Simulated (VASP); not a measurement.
Here is a VASP 6.6.1 calculation.

INCAR

```
SYSTEM = CrTeSe
PREC     = Accurate       ! precision mode
ENCUT    = 520            ! plane-wave cutoff, eV
EDIFF    = 1E-6           ! SCF threshold, eV
ISMEAR   = -1             ! smearing method
SIGMA    = 0.02           ! smearing width, eV
LREAL    = .FALSE.        ! projectors in reciprocal space
LASPH    = .TRUE.         ! aspherical terms in the spheres
NELM     = 80             ! most SCF steps
ALGO     = Normal         ! electronic algorithm
ISIF     = 2              ! what is computed and relaxed
LWAVE    = .FALSE.        ! write WAVECAR
LCHARG   = .FALSE.        ! write CHGCAR
LDIPOL   = .TRUE.       
IDIPOL   = 3            
DIPOL    = 0.5 0.5 0.297
GGA      = PE             ! functional
NBANDS   = 19             ! bands
```

The input KPOINTS:

```
regular mesh
0
G
  12 12 1
  0 0 0
```

The input POSCAR:

```
CrTeSe
1.0
    3.3672455610      0.0000000000      0.0000000000
   -1.6836227805      2.9161201966      0.0000000000
    0.0000000000      0.0000000000     30.2706176368
Cr Se Te
1 1 1
Direct
    0.0000000000      0.0000000000      0.3010974394
    0.3333333333      0.6666666667      0.3488485343
    0.6666666667      0.3333333333      0.2420080764
```

Potentials or basis: VASP PAW PBE potentials, release 64 (Cr_pv, Se, Te).

Launch:

```console
$ cat potpaw_PBE.64/Cr_pv/POTCAR potpaw_PBE.64/Se/POTCAR potpaw_PBE.64/Te/POTCAR > POTCAR
$ mpirun -np 1 vasp_std > vasp.out
```

(1) Estimate the largest force.

(2) Predict the band gap on the k mesh.

Answers

(1) 0.255 eV/Å.

(2) 0.03 eV.

Caveat: the smearing spreads over this small gap; semilocal functionals underestimate gaps, and a narrow one can read as zero; spin-orbit coupling is left out, which moves the levels of the heavy elements.

Time and hardware: the PBE single point behind this (3 atoms in its input) took 7 min of wall time on one MPI rank of Intel Xeon 8259CL. The host was shared with other jobs, which can slow a run.
